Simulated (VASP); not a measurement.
# YSb (Fm-3m) in VASP: further runs

The runs below take YSb through single point, with LDA.

Program: VASP 6.6.1. These are calculated values, not measurements. Logs are shortened: lines on timing, memory, paths and dates and some standing lists are left out, and cuts for length are marked.

### Step 1. The cell of the first run

It takes space group Fm-3m (No. 225, cubic). Conventional cell: a = 6.106 Å, b = 6.106 Å, c = 6.106 Å, α = 90.00°, β = 90.00°, γ = 90.00°. Y (site symmetry m-3m) has 6 Sb at 3.05 Å within 4.0 Å. Sb (site symmetry m-3m) has 6 Y at 3.05 Å within 4.0 Å.

### Step 2. Single point, LDA

Input file INCAR:

```
SYSTEM = YSb
  PREC = Accurate
  ENCUT = 500
  EDIFF = 1E-6
  ISMEAR = -1
  SIGMA = 0.05
  LREAL = .FALSE.
  LASPH = .TRUE.
  NELM = 120
  ALGO = Normal
  ISIF = 2
  LWAVE = .FALSE.
  LCHARG = .FALSE.
  GGA = CA
  NBANDS = 15
  GGA_COMPAT = .FALSE.
```

Input file KPOINTS:

```
regular mesh
0
G
  8 8 8
  0 0 0
```

Input file POSCAR:

```
YSb
1.0
    0.0000000000      3.0531705480      3.0531705480
    3.0531705480      0.0000000000      3.0531705480
    3.0531705480      3.0531705480      0.0000000000
Y Sb
1 1
Direct
    0.5000000000      0.5000000000      0.5000000000
    0.0000000000      0.0000000000      0.0000000000
```

Potentials or basis: VASP PAW LDA potentials, release 64 (Y_sv, Sb).

The run is started by

```
$ cat potpaw_LDA.64/Y_sv/POTCAR potpaw_LDA.64/Sb/POTCAR > POTCAR
$ mpirun -np 1 vasp_std > vasp.out
```

OUTCAR:

```text
SYSTEM = YSb
   PREC = Accurate
   ENCUT = 500
   EDIFF = 1E-6
   ISMEAR = -1
   LREAL = .FALSE.
   LASPH = .TRUE.
   NELM = 120
   ISIF = 2
   GGA = CA

 ion  position               nearest neighbor table
   1  0.500  0.500  0.500-   2 3.05   2 3.05   2 3.05   2 3.05   2 3.05   2 3.05
   2  0.000  0.000  0.000-   1 3.05   1 3.05   1 3.05   1 3.05   1 3.05   1 3.05

  LATTYP: Found a face centered cubic cell.
 ALAT       =     6.1063410960

  Lattice vectors:

 A1 = (   0.0000000000,   3.0531705480,   3.0531705480)
 A2 = (   3.0531705480,   0.0000000000,   3.0531705480)
 A3 = (   3.0531705480,   3.0531705480,   0.0000000000)

Analysis of symmetry for initial positions (statically):
=====================================================================
 Subroutine PRICEL returns:
 Original cell was already a primitive cell.

 Routine SETGRP: Setting up the symmetry group for a
 face centered cubic supercell.

 Subroutine GETGRP returns: Found 48 space group operations
 (whereof 48 operations were pure point group operations)
 out of a pool of 48 trial point group operations.

The static configuration has the point symmetry O_h .

Analysis of symmetry for dynamics (positions and initial velocities):
=====================================================================
 Subroutine PRICEL returns:
 Original cell was already a primitive cell.

 Routine SETGRP: Setting up the symmetry group for a
 face centered cubic supercell.

 Subroutine GETGRP returns: Found 48 space group operations
 (whereof 48 operations were pure point group operations)
 out of a pool of 48 trial point group operations.

The dynamic configuration has the point symmetry O_h .

 Subroutine INISYM returns: Found 48 space group operations
 (whereof 48 operations are pure point group operations),
 and found     1 'primitive' translations

----------------------------------------------------------------------------------------

                                     Primitive cell

  volume of cell :      56.9224

  direct lattice vectors                    reciprocal lattice vectors
     0.000000000  3.053170548  3.053170548    -0.163764189  0.163764189  0.163764189
     3.053170548  0.000000000  3.053170548     0.163764189 -0.163764189  0.163764189
     3.053170548  3.053170548  0.000000000     0.163764189  0.163764189 -0.163764189

  length of vectors
     4.317835197  4.317835197  4.317835197     0.283647897  0.283647897  0.283647897

  position of ions in fractional coordinates (direct lattice)
     0.500000000  0.500000000  0.500000000
     0.000000000  0.000000000  0.000000000

  ion indices of the primitive-cell ions
   primitive index   ion index
                 1           1
                 2           2

----------------------------------------------------------------------------------------

 KPOINTS: regular mesh

Automatic generation of k-mesh.
 Grid dimensions read from file:
 generate k-points for:    8    8    8

 Generating k-lattice:

  Cartesian coordinates                     Fractional coordinates (reciprocal lattice)
    -0.020470524  0.020470524  0.020470524     0.125000000  0.000000000  0.000000000
     0.020470524 -0.020470524  0.020470524     0.000000000  0.125000000  0.000000000
     0.020470524  0.020470524 -0.020470524     0.000000000  0.000000000  0.125000000

  Length of vectors
     0.035455987  0.035455987  0.035455987

  Shift w.r.t. Gamma in fractional coordinates (k-lattice)
     0.000000000  0.000000000  0.000000000

 Subroutine IBZKPT returns following result:
 ===========================================

 Found     29 irreducible k-points:

 Following reciprocal coordinates:
            Coordinates               Weight
  0.000000  0.000000  0.000000      1.000000
  0.125000  0.000000  0.000000      8.000000
  0.250000  0.000000  0.000000      8.000000
  0.375000  0.000000  0.000000      8.000000
  0.500000  0.000000  0.000000      4.000000
  0.125000  0.125000  0.000000      6.000000
[... 16 lines left out ...]
  0.500000  0.250000  0.125000     48.000000
 -0.375000  0.250000  0.125000     24.000000
 [... further k-points ...]
   k-points           NKPTS =     29   k-points in BZ     NKDIM =     29   number of bands    NBANDS=     15
   number of dos      NEDOS =    301   number of ions     NIONS =      2
   total plane-waves  NPLWV =  32768
   dimension x,y,z NGX =    32 NGY =   32 NGZ =   32
   dimension x,y,z NGXF=    64 NGYF=   64 NGZF=   64
   ions per type =               1   1
   NGX,Y,Z   is equivalent  to a cutoff of  12.32, 12.32, 12.32 a.u.
   NGXF,Y,Z  is equivalent  to a cutoff of  24.64, 24.64, 24.64 a.u.
 SYSTEM =  YSb
   PREC   = accura    normal or accurate (medium, high low for compatibility)
   ISTART =      0    job   : 0-new  1-cont  2-samecut
   ICHARG =      2    charge: 1-file 2-atom 10-const
   ISPIN  =      1    spin polarized calculation?
   LNONCOLLINEAR =      F non collinear calculations
   LSORBIT =      F    spin-orbit coupling
   LASPH  =      T    aspherical Exc in radial PAW
   ENCUT  =  500.0 eV  36.75 Ry    6.06 a.u.   7.87  7.87  7.87*2*pi/ulx,y,z
   NELM   =    120;   NELMIN=  2; NELMDL= -5     # of ELM steps
   EDIFF  = 0.1E-05   stopping-criterion for ELM
   LREAL  =      F    real-space projection
   EDIFFG = 0.1E-04   stopping-criterion for IOM
   NSW    =      0    number of steps for IOM
   IBRION =     -1    ionic relax: 0-MD 1-quasi-New 2-CG
   NFREE  =      0    steps in history (QN), initial steepest desc. (CG)
   ISIF   =      2    stress and relaxation
   ISYM   =      2    0-nonsym 1-usesym 2-fastsym
   POTIM  = 0.5000    time-step for ionic-motion
   TEBEG  =    0.0;   TEEND  =   0.0 temperature during run
   PSTRESS=    0.0 pullay stress
   NELECT =      16.0000    total number of electrons
   NUPDOWN=      -1.0000    fix difference up-down
   EMIN   =  10.00;   EMAX   =-10.00  energy-range for DOS
   EFERMI =   0.00;   METHOD = LEGACY
   ISMEAR =    -1;   SIGMA  =   0.05  broadening in eV -4-tet -1-fermi 0-gaus
   EFERMI_NEDOS =   21; number of points for ismear=-14 and -15
   IALGO  =     38    algorithm
   IMIX   =      4    mixing-type and parameters
     AMIX     =   0.40;   BMIX     =  1.00
     AMIX_MAG =   1.60;   BMIX_MAG =  1.00
  volume/ion in A,a.u.               =      28.46       192.07
  Fermi-wavevector in a.u.,A,eV,Ry     =   1.072392  2.026528 15.647049  1.150026
  Thomas-Fermi vector in A             =   2.208161
   LORBIT       =      0    0 simple, 1 ext, 2 COOP (PROOUT), +10 PAW based schemes
   GGA     = CA    functional components
   LHFCALC =     F    Hartree Fock is set to
   AEXX    =    0.0000 exact exchange contribution
   IVDW    =     0    specifies the selected vdW correction
   LEPSILON=     F    determine dielectric tensor
   LRPA    =     F    only Hartree local field effects (RPA)
 non-spin polarized calculation
  energy-cutoff  :      500.00
  volume of cell :       56.92
 maximum number of plane-waves:      1459
   NGX = 15   NGY = 15   NGZ = 15

 number of electron      16.0000000 magnetization

 Free energy of the ion-electron system (eV)
  ---------------------------------------------------
  ext. energy  EPLUGINS =         0.00000000
  ---------------------------------------------------
  free energy    TOTEN  =       -14.22621105 eV

  energy without entropy =      -14.22324348  energy(sigma->0) =      -14.22472726

 E-fermi :   5.2925     XC(G=0): -10.0455

 val. band max:        5.2866982973   @ k =   0.1250   0.1250   0.0000
 cond. band min:       5.4017159613   @ k =   0.2500   0.2500   0.0000
 fundamental gap:      0.1150176640
 Fermi energy:         5.2924781413

 k-point     1 :       0.0000    0.0000    0.0000
  band No.  band energies     occupation
      1     -37.1987      2.00000
      2     -17.2992      2.00000
      3     -17.2992      2.00000
      4     -17.2992      2.00000
      5      -4.7110      2.00000
      6       6.1220      0.00000
      7       6.1220      0.00000
      8       6.1220      0.00000
      9       6.3433      0.00000
     10       6.3433      0.00000
     11       6.3433      0.00000
     12       7.0327      0.00000
     13       7.0327      0.00000
     14       9.4894      0.00000
     15      11.8925      0.00000

 k-point     2 :       0.1250    0.0000    0.0000
  band No.  band energies     occupation
      1     -37.1978      2.00000
      2     -17.3179      2.00000
      3     -17.2999      2.00000
      4     -17.2999      2.00000
      5      -4.5369      2.00000
      6       4.6626      1.99999
      7       5.1619      1.86314
      8       5.1619      1.86314
      9       6.6155      0.00000
     10       6.6155      0.00000
     11       6.8824      0.00000
     12       8.1624      0.00000
     13       8.1624      0.00000
     14      10.4799      0.00000
     15      12.3751      0.00000

 k-point     3 :       0.2500    0.0000    0.0000
  band No.  band energies     occupation
      1     -37.1955      2.00000
      2     -17.3626      2.00000
      3     -17.3015      2.00000
      4     -17.3015      2.00000
      5      -4.0613      2.00000
      6       2.9401      2.00000
      7       4.2329      2.00000
      8       4.2329      2.00000
      9       7.1247      0.00000
     10       7.1247      0.00000
     11       7.1476      0.00000
     12       9.8175      0.00000
     13       9.8175      0.00000
     14      11.3680      0.00000
     15      13.2187      0.00000
[... 343 lines left out ...]
 k-point    23 :       0.5000    0.2500    0.1250
  band No.  band energies     occupation
      1     -37.1918      2.00000
      2     -17.3924      2.00000
      3     -17.3356      2.00000
      4     -17.3118      2.00000
      5      -3.3874      2.00000
      6       1.8486      2.00000
      7       3.3531      2.00000
      8       3.7055      2.00000
      9       7.0083      0.00000
     10       8.2688      0.00000
     11       8.3823      0.00000
     12       9.2475      0.00000
     13      10.1955      0.00000
     14      11.8763      0.00000
     15      12.8369      0.00000

 k-point    24 :      -0.3750    0.2500    0.1250
  band No.  band energies     occupation
      1     -37.1910      2.00000
      2     -17.4032      2.00000
      3     -17.3367      2.00000
      4     -17.3156      2.00000
      5      -3.1964      2.00000
      6       1.5935      2.00000
      7       3.1352      2.00000
      8       3.5756      2.00000
      9       7.6484      0.00000
     10       7.7083      0.00000
     11       8.5146      0.00000
     12       9.9080      0.00000
     13      10.0708      0.00000
     14      11.1308      0.00000
     15      13.6680      0.00000

 [... further k-points ...]

------------------------ aborting loop because EDIFF is reached ----------------------------------------

  FORCE on cell =-STRESS in cart. coord.  units (eV):
  Direction    XX          YY          ZZ          XY          YZ          ZX
  --------------------------------------------------------------------------------------
  -------------------------------------------------------------------------------------
  Total       -0.4747738     -0.4747738     -0.4747738     -0.0000000      0.0000000     -0.0000000
  in kB      -13.3633122    -13.3633122    -13.3633122     -0.0000000      0.0000000     -0.0000000
  external PRESSURE =     -13.3633122 kB  Pullay stress =       0.0000000 kB

 VOLUME and BASIS-vectors are now :
 -----------------------------------------------------------------------------
  energy-cutoff  :      500.00
  volume of cell :       56.92
      direct lattice vectors                 reciprocal lattice vectors
     0.000000000  3.053170548  3.053170548    -0.163764189  0.163764189  0.163764189
     3.053170548  0.000000000  3.053170548     0.163764189 -0.163764189  0.163764189
     3.053170548  3.053170548  0.000000000     0.163764189  0.163764189 -0.163764189

 POSITION                                       TOTAL-FORCE (eV/Angst)
 -----------------------------------------------------------------------------------
      3.05317      3.05317      3.05317         0.000000      0.000000     -0.000000
      0.00000      0.00000      0.00000        -0.000000     -0.000000      0.000000
 -----------------------------------------------------------------------------------
    total drift:                               -0.000000     -0.000000      0.000000

  FREE ENERGIE OF THE ION-ELECTRON SYSTEM (eV)
  ---------------------------------------------------
  free  energy   TOTEN  =       -14.2262110458 eV

  energy  without entropy=      -14.2232434821  energy(sigma->0) =      -14.22472726
```

It took 13 s on 1 thread of Intel Xeon (Emerald Rapids), shared host; peak memory 0.18 GiB.

What came out:

| Quantity | Value |
| --- | --- |
| Free energy | -14.2262 eV |
| Pressure | -1.3 GPa |
| Band gap on the k mesh | zero (bands 8 and 9 overlap by 1.37 eV) |

Caveat: spin-orbit coupling is left out, which moves the levels of the heavy elements.

[end of part 1 of 2]

The gap in the log of VASP goes by the Fermi energy; the results here count the filled bands.